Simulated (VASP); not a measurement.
# TaS2 in VASP: further runs, part 2 of 2

VASP 6.6.1. Earlier steps stand in the parts before.

### 3 Single point, PBE

This run uses another cell than the first one.

Contents of INCAR:

```
ALGO = Normal ; DIPOL = 0.5 0.5 0.500
EDIFF = 1E-6 ; ENCUT = 400
GGA = PE ; GGA_COMPAT = F
IDIPOL = 3 ; ISIF = 2
ISMEAR = 0 ; LASPH = T
LCHARG = F ; LDIPOL = T
LREAL = F ; LWAVE = F
NBANDS = 18 ; NELM = 120
NELMDL = -8 ; PREC = Accurate
SIGMA = 0.05
```

Contents of KPOINTS:

```
k-points
0
Gamma
  12 12 1
```

Contents of POSCAR:

```
TaS2
1.0
    3.3401604600      0.0000000000      0.0000000000
   -1.6700802300      2.8926638110      0.0000000000
    0.0000000000      0.0000000000     19.1272168410
Ta S
1 2
Direct
    0.0000000000      0.0000000000      0.5000000000
    0.3333333333      0.6666666667      0.4182521726
    0.3333333333      0.6666666667      0.5817478274
```

Potentials or basis: VASP PAW PBE potentials, release 64 (Ta_pv, S).

Command:

```console
cat potpaw_PBE.64/Ta_pv/POTCAR potpaw_PBE.64/S/POTCAR > POTCAR
mpirun -np 1 vasp_std > vasp.out
```

OUTCAR:

```text
EDIFF = 1E-6
   ENCUT = 400
   GGA = PE
   ISIF = 2
   ISMEAR = 0
   LASPH = T
   LREAL = F
   NELM = 120
   NELMDL = -8
   PREC = Accurate

 ion  position               nearest neighbor table
   1  0.000  0.000  0.500-   2 2.48   3 2.48   2 2.48   3 2.48   2 2.48   3 2.48
   2  0.333  0.667  0.418-   1 2.48   1 2.48   1 2.48
   3  0.333  0.667  0.582-   1 2.48   1 2.48   1 2.48

  LATTYP: Found a hexagonal cell.
 ALAT       =     3.3401604600
 C/A-ratio  =     5.7264365201

  Lattice vectors:

 A1 = (   3.3401604600,   0.0000000000,   0.0000000000)
 A2 = (  -1.6700802300,   2.8926638110,   0.0000000000)
 A3 = (   0.0000000000,   0.0000000000,  19.1272168410)

Analysis of symmetry for initial positions (statically):
=====================================================================
 Subroutine PRICEL returns:
 Original cell was already a primitive cell.

 Routine SETGRP: Setting up the symmetry group for a
 hexagonal supercell.

 Subroutine GETGRP returns: Found 12 space group operations
 (whereof 12 operations were pure point group operations)
 out of a pool of 24 trial point group operations.

The static configuration has the point symmetry D_3h.

Analysis of symmetry for dynamics (positions and initial velocities):
=====================================================================
 Subroutine PRICEL returns:
 Original cell was already a primitive cell.

 Routine SETGRP: Setting up the symmetry group for a
 hexagonal supercell.

 Subroutine GETGRP returns: Found 12 space group operations
 (whereof 12 operations were pure point group operations)
 out of a pool of 24 trial point group operations.

The dynamic configuration has the point symmetry D_3h.

 Subroutine INISYM returns: Found 12 space group operations
 (whereof 12 operations are pure point group operations),
 and found     1 'primitive' translations

----------------------------------------------------------------------------------------
[... 114 lines left out ...]
   GGA     = PE    functional components
   LHFCALC =     F    Hartree Fock is set to
   AEXX    =    0.0000 exact exchange contribution
   IVDW    =     0    specifies the selected vdW correction
   LEPSILON=     F    determine dielectric tensor
   LRPA    =     F    only Hartree local field effects (RPA)
 non-spin polarized calculation
 Gauss-broadening in eV      SIGMA  =   0.05
  energy-cutoff  :      400.00
  volume of cell :      184.81
 maximum number of plane-waves:      3435
 NGX is ok and might be reduce to    24
   NGX = 11   NGY = 11   NGZ = 63

 dipolmoment           0.000000      0.000000      0.000000 electrons x Angstroem

 number of electron      22.9999993 magnetization

 dipolmoment           0.000000      0.000000     -0.000000 electrons x Angstroem

 Free energy of the ion-electron system (eV)
  ---------------------------------------------------
  ext. energy  EPLUGINS =         0.00000000
  ---------------------------------------------------
  free energy    TOTEN  =       -23.21760154 eV

  energy without entropy =      -23.21481844  energy(sigma->0) =      -23.21620999

 E-fermi :  -2.5704     XC(G=0):  -3.8225

 val. band max:       -2.6224995369   @ k =   0.1667   0.1667   0.0000
 cond. band min:      -2.5487371099   @ k =   0.2500   0.0000   0.0000
 fundamental gap:      0.0737624270
 Fermi energy:        -2.5704433924

 k-point     1 :       0.0000    0.0000    0.0000
  band No.  band energies     occupation
      1     -37.1416      2.00000
      2     -37.0380      2.00000
      3     -37.0380      2.00000
      4     -16.5655      2.00000
      5     -15.0198      2.00000
      6      -8.1278      2.00000
[... 376 lines left out ...]
      5     -14.4169      2.00000
      6      -7.4922      2.00000
[... 10 lines left out ...]
     17       4.4548      0.00000
     18       4.6264      0.00000

------------------------ aborting loop because EDIFF is reached ----------------------------------------

 vacuum level on the upper side and lower side of the slab       (xc-potential included)        -0.118        -0.118

  FORCE on cell =-STRESS in cart. coord.  units (eV):
  Direction    XX          YY          ZZ          XY          YZ          ZX
  --------------------------------------------------------------------------------------
  -------------------------------------------------------------------------------------
  Total       -0.0158084     -0.0158084     -0.0043167      0.0000000      0.0000000      0.0000000
  in kB       -0.1370508     -0.1370508     -0.0374235      0.0000000      0.0000000      0.0000000
  external PRESSURE =      -0.1038417 kB  Pullay stress =       0.0000000 kB

 VOLUME and BASIS-vectors are now :
 -----------------------------------------------------------------------------
  energy-cutoff  :      400.00
  volume of cell :      184.81
      direct lattice vectors                 reciprocal lattice vectors
     3.340160460  0.000000000  0.000000000     0.299386814  0.172851058  0.000000000
    -1.670080230  2.892663811  0.000000000     0.000000000  0.345702116  0.000000000
     0.000000000  0.000000000 19.127216841     0.000000000  0.000000000  0.052281522

 POSITION                                       TOTAL-FORCE (eV/Angst)
 -----------------------------------------------------------------------------------
      0.00000      0.00000      9.56361        -0.000000     -0.000000      0.000000
     -0.00000      1.92844      8.00000         0.000000     -0.000000     -0.006628
     -0.00000      1.92844     11.12722         0.000000      0.000000      0.006628
 -----------------------------------------------------------------------------------
    total drift:                                0.000000     -0.000000     -0.000000

  FREE ENERGIE OF THE ION-ELECTRON SYSTEM (eV)
  ---------------------------------------------------
  free  energy   TOTEN  =       -23.2176015416 eV

  energy  without entropy=      -23.2148184358  energy(sigma->0) =      -23.21620999

 vacuum level on the upper side and lower side of the slab         3.263         3.263
```

It took 88 s on 1 thread of Intel Xeon (Emerald Rapids), shared host; peak memory 0.26 GiB.

Results:

```yaml
Free_energy: -23.2176 eV
Largest_force: 0.007 eV/Å
Band_gap_on_the_k_mesh: zero (an odd number of electrons rules out a gap without spin polarisation)
```

Forces in eV/Å, atoms in the order of the input:
```
Ta   0.000  0.000  0.000
S    0.000  0.000 -0.007
S    0.000  0.000  0.007
```

Levels at points of the mesh, in eV from the Fermi level:
```tsv
k point	band 8	band 9	band 10	band 11	band 12	band 13	band 14	band 15
(0.00, 0.00, 0.00)	-2.44	-1.53	-1.31	-1.31	1.02	3.23	3.23	3.32
(0.50, 0.00, 0.00)	-3.80	-2.90	-1.55	-1.27	-0.27	3.57	3.94	4.44
```

Caveat: spin-orbit coupling is left out, which moves the levels of the heavy elements; an odd number of electrons without spin polarisation forces a metal; a magnetic or distorted state may lie lower.

### 4 Single point, PBE

This run uses another cell than the first one.

Contents of INCAR:

```
  ALGO = Normal
  DIPOL = 0.5 0.5 0.500
  EDIFF = 1E-6
  ENCUT = 400
  GGA = PE
  GGA_COMPAT = False
  IDIPOL = 3
  ISIF = 2
  ISMEAR = 0
  LASPH = True
  LCHARG = True
  LDIPOL = True
  LELF = True
  LREAL = False
  LVACPOTAV = True
  LVHAR = True
  LWAVE = False
  NBANDS = 18
  NELM = 120
  NELMDL = -8
  PREC = Accurate
  SIGMA = 0.05
```

KPOINTS is that of step 3.

Contents of POSCAR:

```
TaS2
1.0
    3.3401604600      0.0000000000      0.0000000000
   -1.6700802300      2.8926638110      0.0000000000
    0.0000000000      0.0000000000     26.2544336820
Ta S
1 2
Direct
    0.0000000000      0.0000000000      0.5000000000
    0.3333333333      0.6666666667      0.4404440241
    0.3333333333      0.6666666667      0.5595559759
```

Command:

```console
cat potpaw_PBE.64/Ta_pv/POTCAR potpaw_PBE.64/S/POTCAR > POTCAR
mpirun -np 1 vasp_std > vasp.out
```

Wall time 90 s (1 thread of Intel Xeon (Emerald Rapids), shared host); peak memory 0.32 GiB.

It converged, with:

```
Free energy            : -23.2174 eV
Largest force          : 0.006 eV/Å
Band gap on the k mesh : zero (an odd number of electrons rules out a gap without spin polarisation)
```

Forces on the atoms (eV/Å):
```
Ta   0.000  0.000  0.000
S    0.000  0.000 -0.006
S    0.000  0.000  0.006
```

Levels at points of the mesh, in eV from the Fermi level:
```tsv
k point	band 7	band 8	band 9	band 10	band 11	band 12	band 13	band 14	band 15	band 16
(0.00, 0.00, 0.00)	-2.44	-2.44	-1.53	-1.31	-1.31	1.02	3.23	3.23	3.32	3.32
(0.50, 0.00, 0.00)	-4.35	-3.80	-2.90	-1.55	-1.27	-0.27	3.57	3.94	4.44	5.22
```

Caveat: spin-orbit coupling is left out, which moves the levels of the heavy elements; an odd number of electrons without spin polarisation forces a metal; a magnetic or distorted state may lie lower.

### 5 The runs side by side

```csv
cell,gap on the mesh (eV),largest force (eV/Å)
"a = 3.314, b = 3.314, c = 26.288 Å, angles 90.0, 90.0, 120.0°, 3 atoms, atomic positions A",none,0.01
"a = 3.340, b = 3.340, c = 19.127 Å, angles 90.0, 90.0, 120.0°, 3 atoms, atomic positions B",none,0.01
"a = 3.340, b = 3.340, c = 26.254 Å, angles 90.0, 90.0, 120.0°, 3 atoms, atomic positions B",none,0.01
```

Alike in all rows: task single point; level PBE; potentials or basis VASP PAW PBE potentials, release 64 (Ta_pv, S); no spin polarisation; k mesh 12 × 12 × 1; cutoff (eV) 400; smearing gaussian 0.05 eV.

Caveats: spin-orbit coupling is left out, which moves the levels of the heavy elements; an odd number of electrons without spin polarisation forces a metal; a magnetic or distorted state may lie lower.

Total energies depend on the potentials used, so only differences within one code and one set of settings carry meaning.

The gap in the log of VASP goes by the Fermi energy; the results here count the filled bands.